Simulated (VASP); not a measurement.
A run of VASP 6.6.1 is set up as follows.

File INCAR:

```
PREC     = Accurate       # precision mode
ENCUT    = 520            # plane-wave cutoff, eV
EDIFF    = 1E-6           # SCF threshold, eV
ISMEAR   = 0              # smearing method
SIGMA    = 0.05           # smearing width, eV
LREAL    = F              # projectors in reciprocal space
LASPH    = T              # aspherical terms in the spheres
NELM     = 120            # most SCF steps
ALGO     = Normal         # electronic algorithm
ISIF     = 2              # what is computed and relaxed
LWAVE    = F              # write WAVECAR
LCHARG   = F              # write CHGCAR
LDIPOL   = T            
IDIPOL   = 3            
DIPOL    = 0.5 0.5 0.409
GGA      = PE             # functional
IVDW     = 12             # dispersion correction
NBANDS   = 16             # bands
GGA_COMPAT= F            
NELMDL   = -8
```

Contents of KPOINTS:

```
Automatic mesh
0
Gamma
  9 9 1
```

File POSCAR:

```
AlN
1.0
    3.1214342214      0.0000000000      0.0000000000
   -1.5607171107      2.7032413320      0.0000000000
    0.0000000000      0.0000000000     17.5000000000
Al N
2 2
Direct
    0.3333333333      0.6666666667      0.2571428571
    0.8333333333      0.6666666667      0.5600000000
    0.6666666667      0.3333333333      0.2571428571
    1.1666666667      0.3333333333      0.5600000000
```

Potentials or basis: VASP PAW PBE potentials, release 64 (Al, N).

The run is started by

```console
$ cat potpaw_PBE.64/Al/POTCAR potpaw_PBE.64/N/POTCAR > POTCAR
$ mpirun -np 1 vasp_std > vasp.out
```

Problem. Estimate the dispersion energy per atom.

Solution. -0.105 eV.

Problem. What does it give for the band gap on the k mesh?

Solution. 2.61 eV (least direct gap 3.33 eV).

Forces in eV/Å, atoms in the order of the input:
```
Al   0.000 -0.001  0.034
Al   0.000 -0.001 -0.034
N    0.000  0.001  0.006
N    0.000  0.001 -0.006
```

Caveat: the cell differs from its parent crystal (layers slid over each other).

Cost: the PBE+D3(BJ) single point behind this (4 atoms in its input) needed 71 s (wall time) on one MPI rank of Intel Xeon 8481C. The host was shared with other jobs.
